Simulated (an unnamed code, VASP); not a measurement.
One calculation of InSe, two programs

```xyz
4
Lattice="3.8774 0.0000 0.0000 -1.9387 3.3579 0.0000 0.0000 0.0000 28.7600" Properties=species:S:1:pos:R:3 pbc="T T T"
Se    1.9387    1.1193    7.6864
Se    1.9387    1.1193   13.1089
In    0.0000    2.2386    9.0272
In    0.0000    2.2386   11.7742
```

Alike in both runs: task single point; functional HSE06; k mesh 6 × 6 × 1; occupations gaussian, width 0.04 eV; no spin polarisation.

|  | VASP | unnamed code |
| --- | --- | --- |
| version | VASP 6.6.1 | unnamed code |
| potentials or method | VASP PAW PBE potentials, release 64 (Se, In_d), cutoff 520 eV | scalar-relativistic, plane waves, PAW |
| valence electrons in the cell | 38 | 58 |

|  | VASP | unnamed code | unnamed code less VASP |
| --- | --- | --- | --- |
| gap on the k mesh at the Fermi level (eV) | 3.06 | 3.06 | +0.004 |
| least direct gap on the mesh (eV) | 3.06 | 3.06 | -0.002 |

With one functional, cell and mesh, what is left measures potentials, basis and numerics. VASP's potentials hold 38 valence electrons a cell and the unnamed code's 58, so a difference there can come from the potentials and not from the codes.

Run times:

|  | VASP | unnamed code |
| --- | --- | --- |
| wall time | not given | 154 s |
| run on | 1 MPI rank | 2 threads |
| processor | Intel Xeon Platinum 8481C (Sapphire Rapids) | Intel Xeon Platinum 8259CL (Skylake/Cascade Lake) |
| GPUs | 1 NVIDIA H100 GPU | none |
| launch command | `mpirun -np 1 vasp_std > vasp.out` | `dft run input.yaml --threads 2 --pin off --max-ram 5120MiB --backend cpu --events-out ev --progress --plain --runs-dir out` |

Each run was timed once on a host shared with other jobs, which can slow it. A run may also have computed things that aren't shown. The unnamed code was a development build. These times show the scale of the cost.
